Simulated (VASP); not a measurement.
Ba4H5I4 (a cell with a defect): single point with PBEsol

Ba4H5I4 (a cell with a defect):

```
Ba H I
1.0
    -4.77581   -4.77581    0.00000
     4.77581   -4.77581    0.00000
     0.00000    0.00000    7.80023
Ba H I
4 5 4
Direct
  0.23720 0.77137 0.83400
  0.20230 0.25804 0.13728
  0.75918 0.28163 0.82322
  0.76254 0.75419 0.18192
  0.01253 0.52463 0.00333
  0.45718 0.47665 0.90812
  0.44330 0.04114 0.96018
  0.91128 0.01767 0.00590
  0.85416 0.98168 0.54611
  0.28494 0.23560 0.60917
  0.32427 0.77990 0.30557
  0.73768 0.76825 0.64628
  0.80301 0.22067 0.37476
```

```json
{
  "Program": "VASP 6.6.1",
  "Task": "single point",
  "Functional": "PBEsol",
  "Potentials or basis": "VASP PAW PBE potentials, release 64 (Ba_sv, H, I)",
  "Cutoff": "400 eV",
  "k mesh": "1 × 1 × 1",
  "Occupations": "fermi-dirac, width 0.02 eV",
  "Spin": "no spin polarisation",
  "Dipole correction": "no",
  "Charge": "1",
  "Further INCAR settings": "ALGO = Normal; EDIFF = 1e-06; NBANDS = 48; NELECT = 72.0"
}
```

| Quantity | Value |
| --- | --- |
| Largest force | 1.386 eV/Å |

Forces on the atoms (eV/Å):
```
Ba   0.122  0.035 -0.428
Ba  -1.005 -0.901  0.313
Ba   0.221  0.658 -0.038
Ba  -0.324 -0.083 -1.096
H    0.587  0.227 -0.160
H    0.025 -0.404  0.517
H   -0.397 -0.362  0.150
H   -0.432 -0.344 -0.070
H    0.274  0.303 -0.223
I    0.102 -0.040  0.500
I    0.670  0.838  0.728
I   -0.120 -0.183  0.179
I    0.278  0.255 -0.373
```

Levels at points of the mesh, in eV from the Fermi level:
```csv
k point,band 33,band 34,band 35,band 36,band 37,band 38,band 39,band 40
"(0.00, 0.00, 0.00)",-1.11,-0.92,-0.80,-0.49,1.85,2.48,2.67,3.05
```

Run time: 27 s on 1 thread of Intel(R) Xeon(R) Platinum 8375C CPU @ 2.90GHz (Ice Lake) (shared host), peak memory 0.32 GiB.

Caveat: the k points lie up to 0.93 Å⁻¹ apart; the cell carries a net charge on a neutralising background, which shifts energy and pressure; the cell is charged against a uniform background, so pressure and absolute levels hang on convention; the atoms stand as in a frame of molecular dynamics; the PAW data sets were made with another functional, which shifts forces and pressure a little; spin-orbit coupling is left out, which moves the levels of the heavy elements.
